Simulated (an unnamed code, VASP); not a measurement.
## BAs: VASP beside the unnamed code

File INCAR:

```
SYSTEM = BAs
PREC     = Accurate       ! precision mode
ENCUT    = 420            ! plane-wave cutoff, eV
EDIFF    = 1E-8           ! SCF threshold, eV
ISMEAR   = -1             ! smearing method
SIGMA    = 0.03           ! smearing width, eV
LREAL    = .FALSE.        ! projectors in reciprocal space
LASPH    = .TRUE.         ! aspherical terms in the spheres
NELM     = 120            ! most SCF steps
ALGO     = Normal         ! electronic algorithm
ISIF     = 2              ! what is computed and relaxed
LWAVE    = .FALSE.        ! write WAVECAR
LCHARG   = .FALSE.        ! write CHGCAR
GGA      = CA             ! functional
LEFG     = .TRUE.       
NBANDS   = 11             ! bands
GGA_COMPAT= .FALSE.
```

The input KPOINTS:

```
regular mesh
0
G
  15 15 15
  0 0 0
```

Contents of POSCAR:

```
BAs
1.0
    0.0238850000      2.4004425000      2.4004425000
    2.4004425000      0.0238850000      2.4004425000
    2.4004425000      2.4004425000      0.0238850000
B As
1 1
Direct
    0.0000000000      0.0000000000      0.0000000000
    0.7500000000      0.7500000000      0.7500000000
```

Input for the unnamed code:

```yaml
crystal:
  lattice:
    - [0.023885, 2.4004425, 2.4004425]
    - [2.4004425, 0.023885, 2.4004425]
    - [2.4004425, 2.4004425, 0.023885]
  atoms:
    - { symbol: B, position: [0.0, 0.0, 0.0] }
    - { symbol: As, position: [0.75, 0.75, 0.75] }
kpoints:
  mp_grid: { grid: [15, 15, 15] }
scf:
  occupations: { method: fermi_dirac, width: 0.03 }
hamiltonian:
  xc: lda
  pseudopotentials: { kind: all_electron, datasets: crystal }
output:
  forces: true
  stress: true
  eigenvalues: true
  efg: { contact_densities: true }
```

Change from the starting cell: equal xy, yz and zx shear strains of +1 %, crystal datasets.

Alike in both runs: task electric field gradients; functional LDA; k mesh 15 × 15 × 15; occupations fermi-dirac, width 0.03 eV; no spin polarisation.

```csv
,VASP,unnamed code
version,VASP 6.6.1,unnamed code
potentials or method,"VASP PAW LDA potentials, release 64 (B, As), cutoff 420 eV","all-electron PAW with datasets made for the crystal, scalar-relativistic"
```

```csv
,VASP,unnamed code,unnamed code less VASP
gap on the k mesh at the Fermi level (eV),1.11,1.11,+0.009
rms of the force components (eV/Å),0.063,0.060,-0.0033
size of Vzz on the site where it differs most (V/Å²),12.4,12.0,-0.42
```

LDA's correlation is that of Perdew and Zunger in VASP and of Perdew and Wang (1992) in the unnamed code. Atom by atom the forces differ by 0.003 eV/Å (rms over components). The unnamed code ran all-electron here, and VASP with PAW potentials.

Run times:

- unnamed code: 20 s of wall time on 1 thread of an Arm Neoverse V2, started by `dft run input.yaml --threads 1 --pin off --max-ram 3072MiB --backend cpu --events-out ev --progress --plain --runs-dir out`.

Each time is that of a single run on a shared host, so it is rough. A run may also have computed things that aren't shown. The unnamed code was a development build.
